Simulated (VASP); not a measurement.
ZrO2:

```xyz
6
Lattice="3.5961 0.0000 0.0000 0.0000 3.5961 0.0000 0.0000 0.0000 5.1770" Properties=species:S:1:pos:R:3 pbc="T T T"
Zr    1.7980    1.7980    2.5885
Zr    0.0000    0.0000    0.0000
O     1.7980    0.0000    4.1261
O     1.7980    0.0000    1.5376
O     0.0000    1.7980    3.6394
O     0.0000    1.7980    1.0509
```

Program: VASP 6.6.1. Alike in all runs: task single point; level r2SCAN+U; potentials or basis VASP PAW PBE potentials, release 64 (Zr_sv, O); no spin polarisation; cell as given; k mesh 7 × 7 × 5; cutoff (eV) 660; smearing fermi-dirac 0.05 eV.

Q: Order these runs on this cell by their pressure, lowest first.
A. U Zr d U = 6.0 eV
B. U Zr d U = 5.0 eV
C. U Zr d U = 8.0 eV

A: B (13.7 GPa), A (16.2 GPa), C (21.1 GPa).

Caveats: the cell stands under pressure; the PAW data sets were made with another functional, which shifts forces and pressure a little.

Time and hardware: 3 timed runs behind this (r2SCAN+U single point; inputs of 6 atoms) needed 5.4 to 8.3 min of wall time each, on one MPI rank of virtual AMD Turin. Launch command: `mpirun -np 1 vasp_std > vasp.out`. The hosts were shared with other jobs, which can slow a run.
